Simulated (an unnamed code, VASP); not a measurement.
## Two plane-wave programs on BW3

The input INCAR:

```
SYSTEM = BW3
PREC     = Accurate       ! precision mode
ENCUT    = 600            ! plane-wave cutoff, eV
EDIFF    = 1E-7           ! SCF threshold, eV
ISMEAR   = 0              ! smearing method
SIGMA    = 0.1            ! smearing width, eV
LREAL    = .FALSE.        ! projectors in reciprocal space
LASPH    = .TRUE.         ! aspherical terms in the spheres
NELM     = 100            ! most SCF steps
ALGO     = Fast           ! electronic algorithm
ISIF     = 3              ! what is computed and relaxed
LWAVE    = .FALSE.        ! write WAVECAR
LCHARG   = .FALSE.        ! write CHGCAR
GGA      = PE             ! functional
IBRION   = 2              ! ionic algorithm
NSW      = 100            ! ionic steps
EDIFFG   = -0.01          ! ionic threshold
```

KPOINTS

```
Automatic mesh
0
G
  12 12 12
  0 0 0
```

The input POSCAR:

```
BW3
1.0
    3.8239419987      0.0000000000      0.0000000000
    0.0000000000      3.8239419987      0.0000000000
    0.0000000000      0.0000000000      3.8239419987
B W
1 3
Direct
    0.0000000000      0.0000000000      0.0000000000
    0.5000000000      0.5000000000      0.0000000000
    0.5000000000      0.0000000000      0.5000000000
    0.0000000000      0.5000000000      0.5000000000
```

Input for the unnamed code:

```yaml
crystal:
  lattice:
    - [3.8239419987, 0.0, 0.0]
    - [0.0, 3.8239419987, 0.0]
    - [0.0, 0.0, 3.8239419987]
  atoms:
    - { symbol: B, position: [0.0, 0.0, 0.0] }
    - { symbol: W, position: [0.5, 0.5, 0.0] }
    - { symbol: W, position: [0.5, 0.0, 0.5] }
    - { symbol: W, position: [0.0, 0.5, 0.5] }
basis:
  ecutwfc: 420
kpoints:
  mp_grid: { grid: [12, 12, 12] }
hamiltonian:
  xc: pbe
scf:
  occupations: { method: gaussian, width: 0.1 }
output:
  forces: true
  stress: true
  eigenvalues: true
relax:
  adjacent_minimum: "off"
  f_tol: 0.01
  max_steps: 80
  cell: { stress_tol: 0.05 }
```

Change from the starting cell: species swapped into the VIr3 type (Pm-3m, No. 221).

Alike in both runs: task relaxation of cell and atoms; functional PBE; k mesh 12 × 12 × 12; occupations gaussian, width 0.1 eV; no spin polarisation.

|  | VASP | unnamed code |
| --- | --- | --- |
| version | VASP 6.6.1 | unnamed code |
| potentials or method | VASP PAW PBE potentials, release 64 (B, W_sv) | scalar-relativistic, plane waves, PAW |
| plane-wave cutoff (eV) | 600 | 420 |
| valence electrons in the cell | 45 | 45 |

```csv
,VASP,unnamed code,unnamed code less VASP
"gap on the k mesh at the Fermi level, each at its own relaxed structure (eV)",none,none,-
relaxed volume (Å³/atom),14.05,14.01,-0.034
relaxed length of the cell vector where the two differ most in proportion (Å),3.830,3.827,-0.0031
```

A gap of «none» marks a metal or a gap that the smearing closes.

Spin-orbit coupling is off throughout.

Cost of the runs:

- unnamed code: 31 s of wall time on 1 thread of an Arm Neoverse V1, started by `dft run input.yaml --threads 1 --pin off --max-ram 2560MiB --backend cpu --events-out ev --progress --plain --runs-dir out`.

Each time is that of a single run on a host shared with other jobs, which can slow it. The unnamed code's time covers its whole relaxation, of 4 steps. The unnamed code was a development build. These times show the scale of the cost.
